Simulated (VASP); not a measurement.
Write the native input for VASP 6.6.1 that does the following.

```yaml
Task: single point
Functional: PBEsol
Potentials_or_basis: VASP PAW PBE potentials, release 64 (Y_sv, N)
Cutoff: 600 eV
k_mesh: 9 × 9 × 9
Occupations: fermi-dirac, width 0.05 eV
Spin: no spin polarisation
Dipole_correction: no
Further_INCAR_settings: ALGO = Normal; EDIFF = 1e-06; NBANDS = 15
```

The structure of YN lies in POSCAR:

```
YN
1.0
    0.0000000000      2.4285744428      2.4285744428
    2.4285744428      0.0000000000      2.4285744428
    2.4285744428      2.4285744428      0.0000000000
Y N
1 1
Direct
    0.0000000000      0.0000000000      0.0000000000
    0.5000000000      0.5000000000      0.5000000000
```

These files were run (other wordings do the same):

INCAR

```
SYSTEM = YN
ALGO     = Normal         ! electronic algorithm
EDIFF    = 1E-6           ! SCF threshold, eV
ENCUT    = 600            ! plane-wave cutoff, eV
GGA      = PS             ! functional
GGA_COMPAT= .False.      
ISIF     = 2              ! what is computed and relaxed
ISMEAR   = -1             ! smearing method
LASPH    = .True.         ! aspherical terms in the spheres
LCHARG   = .False.        ! write CHGCAR
LREAL    = .False.        ! projectors in reciprocal space
LWAVE    = .False.        ! write WAVECAR
NBANDS   = 15             ! bands
NELM     = 120            ! most SCF steps
PREC     = Accurate       ! precision mode
SIGMA    = 0.05           ! smearing width, eV
```

KPOINTS

```
k-points
0
Gamma
  9 9 9
  0 0 0
```

Potentials or basis: VASP PAW PBE potentials, release 64 (Y_sv, N).

Run with:

```bash
$ cat potpaw_PBE.64/Y_sv/POTCAR potpaw_PBE.64/N/POTCAR > POTCAR
$ mpirun -np 1 vasp_std > vasp.out
```

It gave:

| Quantity | Value |
| --- | --- |
| Pressure | -0.3 GPa |
| Band gap on the k mesh | 0.13 eV, indirect (least direct gap 0.53 eV) |

Caveat: the PAW data sets were made with another functional, which shifts forces and pressure a little.

It took 25 s on 1 thread of Intel(R) Xeon(R) Platinum 8488C (Sapphire Rapids) (shared host), peak memory 0.18 GiB.
